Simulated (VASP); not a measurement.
A run of VASP 6.6.1:

The input INCAR:

```
  PREC = Accurate
  ENCUT = 400
  EDIFF = 1E-6
  ISMEAR = 0
  SIGMA = 0.05
  LREAL = False
  LASPH = True
  NELM = 120
  ALGO = Normal
  ISIF = 2
  LWAVE = False
  LCHARG = False
  LDIPOL = True
  IDIPOL = 3
  DIPOL = 0.5 0.5 0.390
  GGA = PE
  IVDW = 12
  NBANDS = 26
  GGA_COMPAT = False
  NELMDL = -8
```

Contents of KPOINTS:

```
regular mesh
0
Gamma
  6 6 1
```

File POSCAR:

```
CdTe
1.0
    4.6795476115      0.0000000000      0.0000000000
   -2.3397738057      4.0526071098      0.0000000000
    0.0000000000      0.0000000000     18.5598975116
Cd Te
2 2
Direct
    0.3333333333      0.6666666667      0.2710116666
    0.4444444444      1.1111111111      0.5366353723
    0.6666666667      0.3333333333      0.2424582354
    0.7777777778      0.7777777778      0.5080819412
```

Potentials or basis: VASP PAW PBE potentials, release 64 (Cd, Te).

Command:

```bash
$ cat potpaw_PBE.64/Cd/POTCAR potpaw_PBE.64/Te/POTCAR > POTCAR
$ mpirun -np 1 vasp_std > vasp.out
```

Hardware: 1 thread of AMD EPYC 7R13, with other jobs on the host.

Question: How long does it take, and how much memory?

Answer: Run time: 7.7 min on 1 thread of AMD EPYC 7R13, on a shared host, peak memory 0.38 GiB. Counts: scf iterations 25, k points 20.
